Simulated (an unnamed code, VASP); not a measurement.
# Mg2Si: VASP beside the unnamed code

INCAR

```
PREC = Accurate
ENCUT = 520
EDIFF = 1E-8
ISMEAR = -1
SIGMA = 0.05
LREAL = F
LASPH = T
NELM = 120
ALGO = Normal
ISIF = 2
LWAVE = F
LCHARG = F
GGA = PE
LEFG = T
NBANDS = 11
GGA_COMPAT = F
```

Contents of KPOINTS:

```
Automatic mesh
0
Gamma
  9 9 9
```

Contents of POSCAR:

```
Mg2Si
1.0
    0.0000000000      3.1518190310      3.1518190310
    3.1518190310      0.0000000000      3.1518190310
    3.1518190310      3.1518190310      0.0000000000
Mg Si
2 1
Direct
    0.2500000000      0.2500000000      0.2500000000
    0.7500000000      0.7500000000      0.7500000000
    0.0000000000      0.0000000000      0.0000000000
```

Input for the unnamed code:

```yaml
crystal:
  lattice:
    - [0.0, 3.151819031, 3.151819031]
    - [3.151819031, 0.0, 3.151819031]
    - [3.151819031, 3.151819031, 0.0]
  atoms:
    - { symbol: Mg, position: [0.25, 0.25, 0.25] }
    - { symbol: Mg, position: [0.75, 0.75, 0.75] }
    - { symbol: Si, position: [0.0, 0.0, 0.0] }
kpoints:
  mp_grid: { grid: [9, 9, 9] }
scf:
  occupations: { method: fermi_dirac, width: 0.05 }
hamiltonian:
  xc: pbe
  pseudopotentials: { kind: paw }
output:
  forces: true
  stress: true
  eigenvalues: true
  efg: { contact_densities: true }
```

Change from the starting cell: volume scaled by 0.96, PAW files.

Alike in both runs: task electric field gradients; functional PBE; k mesh 9 × 9 × 9; occupations fermi-dirac, width 0.05 eV; no spin polarisation.

|  | VASP | unnamed code |
| --- | --- | --- |
| version | VASP 6.6.1 | unnamed code |
| potentials or method | VASP PAW PBE potentials, release 64 (Mg, Si) | PAW with the unnamed code's default frozen-core files, scalar-relativistic |
| plane-wave cutoff (eV) | 520 | 420 |
| valence electrons in the cell | 8 | 24 |

|  | VASP | unnamed code | unnamed code less VASP |
| --- | --- | --- | --- |
| pressure (GPa) | 1.5 | 1.7 | +0.13 |

VASP's potentials hold 8 valence electrons a cell and the unnamed code's 24, so a difference there can come from the potentials and not from the codes.

Cost of the runs:

- unnamed code: 1.5 s of wall time on 1 thread of an Intel Xeon 6975P-C (Granite Rapids), started by `dft run input.yaml --threads 1 --pin off --max-ram 4096MiB --backend cpu --events-out ev --progress --plain --runs-dir out`.

Each run was timed once on a host shared with other jobs, which can slow it. A run may also have computed things that aren't shown. The unnamed code was a development build.
